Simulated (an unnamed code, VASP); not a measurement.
One calculation of Sr3Bi, two programs

```
Sr Bi
1.0
     3.38392    0.00000    0.00000
    -1.69196    2.93056    0.00000
     0.00000    0.00000   11.09396
Sr Bi
3 1
Direct
  0.66667 0.33333 0.50000
  0.33333 0.66667 0.25407
  0.33333 0.66667 0.74593
  0.66667 0.33333 0.00000
```

Change from the starting cell: species swapped into the ZnCu3 type (P-6m2, No. 187).

Alike in both runs: task relaxation of cell and atoms; functional PBE; k mesh 6 × 6 × 2; occupations gaussian, width 0.1 eV; no spin polarisation.

```csv
,VASP,unnamed code
version,VASP 6.6.1,unnamed code
potentials or method,"VASP PAW PBE potentials, release 64 (Sr_sv, Bi_d)","scalar-relativistic, plane waves, PAW"
plane-wave cutoff (eV),600,420
valence electrons in the cell,45,45
```

The unnamed code gave:

| Property | Result |
| --- | --- |
| gap on the k mesh at the Fermi level, each at its own relaxed structure (eV) | none |
| relaxed volume (Å³/atom) | 52.98 |
| relaxed length of the cell vector where the two differ most in proportion (Å) | 4.748 |

Problem. What did VASP give for the same quantities?

Solution. gap on the k mesh at the Fermi level, each at its own relaxed structure (eV): none; relaxed volume (Å³/atom): 53.24; relaxed length of the cell vector where the two differ most in proportion (Å): 4.771.

A gap of «none» marks a metal or a gap that the smearing closes.

Neither program's run includes spin-orbit coupling. Noted on VASP's run: the volume moved by over 15 %.

Time and hardware:

- unnamed code: 105 s of wall time on 1 thread of an Arm Neoverse V1, started by `dft run input.yaml --threads 1 --pin off --max-ram 2560MiB --backend cpu --events-out ev --progress --plain --runs-dir out`.

Each time is that of a single run on a host shared with other jobs, which can slow it. The unnamed code's time covers its whole relaxation, of 17 steps. The unnamed code was a development build. These times show the scale of the cost.
